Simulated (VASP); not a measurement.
# SiGe (P6/mmm) in VASP: single point with PBE

Aim: the single point of SiGe with PBE.

Program: VASP 6.6.1. These are calculated values, not measurements. Logs are shortened: lines on timing, memory, paths and dates and some standing lists are left out, and cuts for length are marked.

## Step 1: The cell of the first run

The structure is hexagonal, space group P6/mmm (No. 191). Conventional cell: a = 3.971 Å, b = 3.971 Å, c = 5.590 Å, α = 90.00°, β = 90.00°, γ = 120.00°. Si (site symmetry -6m2) has 3 Si at 2.29 Å and 6 Ge at 2.51 Å within 3.0 Å. Within 2.7 Å of Ge (site symmetry 6mm) lie 1 Ge at 2.04 Å and 6 Si at 2.51 Å.

## Step 2: Single point, PBE

INCAR reads:

```
SYSTEM = SiGe
  PREC = Accurate
  ENCUT = 520
  EDIFF = 1E-6
  ISMEAR = 0
  SIGMA = 0.1
  LREAL = .FALSE.
  LASPH = .TRUE.
  NELM = 80
  ALGO = Normal
  ISIF = 2
  LWAVE = .FALSE.
  LCHARG = .FALSE.
  GGA = PE
  NBANDS = 26
```

KPOINTS reads:

```
regular mesh
0
G
  6 6 4
  0 0 0
```

POSCAR reads:

```
SiGe
1.0
    3.9706394900      0.0000000000      0.0000000000
   -1.9853197400      3.4386746600      0.0000000000
    0.0000000000      0.0000000000      5.5896522400
Si Ge
2 2
Direct
    0.3333333300      0.6666666700      0.5000000000
    0.6666666700      0.3333333300      0.5000000000
    0.0000000000      0.0000000000      0.6822208500
    0.0000000000      0.0000000000      0.3177791500
```

Potentials or basis: VASP PAW PBE potentials, release 64 (Si, Ge_d).

Started as:

```
$ cat potpaw_PBE.64/Si/POTCAR potpaw_PBE.64/Ge_d/POTCAR > POTCAR
$ mpirun -np 1 vasp_std > vasp.out
```

OUTCAR:

```text
SYSTEM = SiGe
   PREC = Accurate
   ENCUT = 520
   EDIFF = 1E-6
   ISMEAR = 0
   LREAL = .FALSE.
   LASPH = .TRUE.
   NELM = 80
   ISIF = 2
   GGA = PE

 ion  position               nearest neighbor table
   1  0.333  0.667  0.500-   2 2.29   2 2.29   2 2.29   4 2.51   3 2.51   4 2.51   3 2.51   4 2.51
                             3 2.51
   2  0.667  0.333  0.500-   1 2.29   1 2.29   1 2.29   4 2.51   3 2.51   3 2.51   4 2.51   3 2.51
                             4 2.51
   3  0.000  0.000  0.682-   4 2.04   2 2.51   1 2.51   1 2.51   2 2.51   2 2.51   1 2.51
   4  0.000  0.000  0.318-   3 2.04   2 2.51   1 2.51   1 2.51   2 2.51   2 2.51   1 2.51

  LATTYP: Found a hexagonal cell.
 ALAT       =     3.9706394900
 C/A-ratio  =     1.4077460958

  Lattice vectors:

 A1 = (   3.9706394900,   0.0000000000,   0.0000000000)
 A2 = (  -1.9853197400,   3.4386746600,   0.0000000000)
 A3 = (   0.0000000000,   0.0000000000,   5.5896522400)

Analysis of symmetry for initial positions (statically):
=====================================================================
 Subroutine PRICEL returns:
 Original cell was already a primitive cell.

 Routine SETGRP: Setting up the symmetry group for a
 hexagonal supercell.

 Subroutine GETGRP returns: Found 24 space group operations
 (whereof 24 operations were pure point group operations)
 out of a pool of 24 trial point group operations.

The static configuration has the point symmetry D_6h.

Analysis of symmetry for dynamics (positions and initial velocities):
=====================================================================
 Subroutine PRICEL returns:
 Original cell was already a primitive cell.

 Routine SETGRP: Setting up the symmetry group for a
 hexagonal supercell.

 Subroutine GETGRP returns: Found 24 space group operations
 (whereof 24 operations were pure point group operations)
 out of a pool of 24 trial point group operations.

The dynamic configuration has the point symmetry D_6h.

 Subroutine INISYM returns: Found 24 space group operations
 (whereof 24 operations are pure point group operations),
 and found     1 'primitive' translations

----------------------------------------------------------------------------------------

                                     Primitive cell

  volume of cell :      76.3196

  direct lattice vectors                    reciprocal lattice vectors
     3.970639490  0.000000000  0.000000000     0.251848601  0.145404857  0.000000000
    -1.985319740  3.438674660  0.000000000     0.000000000  0.290809716  0.000000000
[... 86 lines left out ...]
   LREAL  =      F    real-space projection
   EDIFFG = 0.1E-04   stopping-criterion for IOM
   NSW    =      0    number of steps for IOM
   IBRION =     -1    ionic relax: 0-MD 1-quasi-New 2-CG
   NFREE  =      0    steps in history (QN), initial steepest desc. (CG)
   ISIF   =      2    stress and relaxation
   ISYM   =      2    0-nonsym 1-usesym 2-fastsym
   POTIM  = 0.5000    time-step for ionic-motion
   TEBEG  =    0.0;   TEEND  =   0.0 temperature during run
   PSTRESS=    0.0 pullay stress
   NELECT =      36.0000    total number of electrons
   NUPDOWN=      -1.0000    fix difference up-down
   EMIN   =  10.00;   EMAX   =-10.00  energy-range for DOS
   EFERMI =   0.00;   METHOD = LEGACY
   ISMEAR =     0;   SIGMA  =   0.10  broadening in eV -4-tet -1-fermi 0-gaus
   EFERMI_NEDOS =   21; number of points for ismear=-14 and -15
   IALGO  =     38    algorithm
   IMIX   =      4    mixing-type and parameters
     AMIX     =   0.40;   BMIX     =  1.00
     AMIX_MAG =   1.60;   BMIX_MAG =  1.00
  volume/ion in A,a.u.               =      19.08       128.76
  Fermi-wavevector in a.u.,A,eV,Ry     =   1.274374  2.408218 22.096256  1.624029
  Thomas-Fermi vector in A             =   2.407145
   LORBIT       =      0    0 simple, 1 ext, 2 COOP (PROOUT), +10 PAW based schemes
   GGA     = PE    functional components
   LHFCALC =     F    Hartree Fock is set to
   AEXX    =    0.0000 exact exchange contribution
   IVDW    =     0    specifies the selected vdW correction
   LEPSILON=     F    determine dielectric tensor
   LRPA    =     F    only Hartree local field effects (RPA)
 non-spin polarized calculation
 Gauss-broadening in eV      SIGMA  =   0.10
  energy-cutoff  :      520.00
  volume of cell :       76.32
 maximum number of plane-waves:      2103
 NGX is ok and might be reduce to    30
   NGX = 15   NGY = 15   NGZ = 21

 number of electron      36.0000032 magnetization

 Free energy of the ion-electron system (eV)
  ---------------------------------------------------
  ext. energy  EPLUGINS =         0.00000000
  ---------------------------------------------------
  free energy    TOTEN  =       -13.85205640 eV

  energy without entropy =      -13.84773637  energy(sigma->0) =      -13.84989639

 E-fermi :   6.2012     XC(G=0):  -9.7979

 val. band max:        6.1267117609   @ k =   0.1667   0.0000   0.0000
 cond. band min:       6.2759754324   @ k =   0.3333   0.1667   0.5000
 fundamental gap:      0.1492636715
 Fermi energy:         6.2011756565

 k-point     1 :       0.0000    0.0000    0.0000
  band No.  band energies     occupation
      1     -18.9995      2.00000
      2     -18.6889      2.00000
      3     -18.6889      2.00000
      4     -18.4882      2.00000
      5     -18.4882      2.00000
      6     -18.4124      2.00000
[... 598 lines left out ...]
     25      12.8611      0.00000
     26      14.0655      0.00000

------------------------ aborting loop because EDIFF is reached ----------------------------------------

  FORCE on cell =-STRESS in cart. coord.  units (eV):
  Direction    XX          YY          ZZ          XY          YZ          ZX
  --------------------------------------------------------------------------------------
  -------------------------------------------------------------------------------------
  Total       13.9712172     13.9712171     23.9956827      0.0000000      0.0000000      0.0000000
  in kB      293.2975880    293.2975867    503.7410667      0.0000004      0.0000000      0.0000000
  external PRESSURE =     363.4454138 kB  Pullay stress =       0.0000000 kB

 VOLUME and BASIS-vectors are now :
 -----------------------------------------------------------------------------
  energy-cutoff  :      520.00
  volume of cell :       76.32
      direct lattice vectors                 reciprocal lattice vectors
     3.970639490  0.000000000  0.000000000     0.251848601  0.145404857  0.000000000
    -1.985319740  3.438674660  0.000000000     0.000000000  0.290809716  0.000000000
     0.000000000  0.000000000  5.589652240     0.000000000  0.000000000  0.178902006

 POSITION                                       TOTAL-FORCE (eV/Angst)
 -----------------------------------------------------------------------------------
     -0.00000      2.29245      2.79483        -0.000000      0.000000     -0.000000
      1.98532      1.14622      2.79483         0.000000     -0.000000     -0.000000
      0.00000      0.00000      3.81338         0.000000      0.000000     11.978551
      0.00000      0.00000      1.77627         0.000000     -0.000000    -11.978551
 -----------------------------------------------------------------------------------
    total drift:                                0.000000     -0.000000      0.000000

  FREE ENERGIE OF THE ION-ELECTRON SYSTEM (eV)
  ---------------------------------------------------
  free  energy   TOTEN  =       -13.8520564039 eV

  energy  without entropy=      -13.8477363664  energy(sigma->0) =      -13.84989639
```

OSZICAR:

```text
N       E                     dE             d eps       ncg     rms          rms(c)
DAV:   1     0.291013414291E+03    0.29101E+03   -0.17931E+04  1262   0.315E+03
DAV:   2     0.327933270735E+02   -0.25822E+03   -0.24814E+03  1108   0.657E+02
DAV:   3    -0.125003123123E+02   -0.45294E+02   -0.44676E+02  1314   0.164E+02
DAV:   4    -0.144384392460E+02   -0.19381E+01   -0.19334E+01  1284   0.392E+01
DAV:   5    -0.144816728091E+02   -0.43234E-01   -0.43220E-01  1336   0.599E+00    0.772E+00
DAV:   6    -0.139903585002E+02    0.49131E+00   -0.49882E-01  1490   0.430E+00    0.440E+00
DAV:   7    -0.138445203265E+02    0.14584E+00   -0.48012E-01  1416   0.354E+00    0.596E-01
DAV:   8    -0.138505378414E+02   -0.60175E-02   -0.70086E-02  1234   0.171E+00    0.302E-01
DAV:   9    -0.138512627615E+02   -0.72492E-03   -0.40341E-03  1558   0.408E-01    0.203E-01
DAV:  10    -0.138518339030E+02   -0.57114E-03   -0.80854E-04  1238   0.140E-01    0.366E-02
DAV:  11    -0.138520354810E+02   -0.20158E-03   -0.19907E-04  1376   0.711E-02    0.265E-02
DAV:  12    -0.138520565636E+02   -0.21083E-04   -0.57574E-05  1212   0.531E-02    0.206E-02
DAV:  13    -0.138520564039E+02    0.15966E-06   -0.31254E-06  1156   0.147E-02
   1 F= -.13852056E+02 E0= -.13849896E+02  d E =-.432004E-02
```

stdout:

```text
POSCAR found type information on POSCAR SiGe
 POSCAR found :  2 types and       4 ions
 scaLAPACK will be used
 LDA part: xc-table for (Slater+PW92), standard interpolation
 POSCAR, INCAR and KPOINTS ok, starting setup
 FFT: planning ... GRIDC
 FFT: planning ... GRID_SOFT
 FFT: planning ... GRID
 WAVECAR not read
 entering main loop
```

Run time: 19 s. Hardware: 1 thread of Intel Xeon Platinum 8559C (Emerald Rapids), shared host; peak memory 0.19 GiB.

Results:

| Item | Value |
| --- | --- |
| Free energy | -13.8521 eV |
| Pressure | 36.3 GPa |
| Largest force | 11.979 eV/Å |
| Band gap on the k mesh | zero (band 18 reaches 7.14 eV, above the bottom of band 19 at 5.59 eV) |

Forces on the atoms (eV/Å):
```
Si    0.000   0.000   0.000
Si    0.000   0.000   0.000
Ge    0.000   0.000  11.979
Ge    0.000   0.000 -11.979
```

Caveat: forces of over 1 eV/Å act on the atoms, so gaps and moduli don't describe the material at rest.
